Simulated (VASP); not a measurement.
Input of a VASP 6.6.1 run:

INCAR

```
PREC     = Accurate       # precision mode
ENCUT    = 520            # plane-wave cutoff, eV
EDIFF    = 1E-6           # SCF threshold, eV
ISMEAR   = 0              # smearing method
SIGMA    = 0.1            # smearing width, eV
LREAL    = False          # projectors in reciprocal space
LASPH    = True           # aspherical terms in the spheres
NELM     = 80             # most SCF steps
ALGO     = Normal         # electronic algorithm
ISIF     = 2              # what is computed and relaxed
LWAVE    = False          # write WAVECAR
LCHARG   = False          # write CHGCAR
LDIPOL   = True         
IDIPOL   = 3            
DIPOL    = 0.5 0.5 0.311
GGA      = PE             # functional
NBANDS   = 25             # bands
```

File KPOINTS:

```
regular mesh
0
Gamma
  9 3 1
```

File POSCAR:

```
Al9H
1.0
    2.8543223330      0.0000000000      0.0000000000
   -1.4271611665      9.7033329366      0.0000000000
    0.0000000000      0.0000000000     21.7902708969
Al H
9 1
Direct
    0.5324485604      0.0648971207      0.1835681630
    0.6709687938      0.3419375876      0.2292758741
    0.2986728405      0.5973456810      0.2384174163
    0.9263768872      0.8527537744      0.2475589585
    0.0639738222      0.1277383808      0.2937147080
    0.1995905480      0.4042696935      0.3452583266
    0.8288544886      0.6597110299      0.3524478004
    0.4526361687      0.9111292155      0.3607640453
    0.5925232094      0.1814597089      0.4034034702
    1.4675232094      1.0564597089      0.4575560783
```

Potentials or basis: VASP PAW PBE potentials, release 64 (Al, H).

Launch:

```console
$ cat potpaw_PBE.64/Al/POTCAR potpaw_PBE.64/H/POTCAR > POTCAR
$ mpirun -np 1 vasp_std > vasp.out
```

Estimate the largest force.

0.624 eV/Å.

What does it give for the band gap on the k mesh?

Zero (bands 14 and 15 overlap by 0.61 eV).

Forces on the atoms (eV/Å):
```
Al   0.009  0.054  0.122
Al   0.037  0.104  0.117
Al  -0.012  0.078  0.033
Al  -0.009 -0.207 -0.302
Al  -0.015 -0.124  0.296
Al   0.010  0.082  0.203
Al   0.002 -0.093 -0.039
Al  -0.029 -0.241  0.018
Al  -0.088 -0.004  0.058
H    0.094  0.351 -0.507
```

Cost: the PBE single point behind this (10 atoms in its input) needed 4.2 min of wall time on one MPI rank of AMD EPYC 9R45 (Zen 5). The host was shared, so the time is rough.
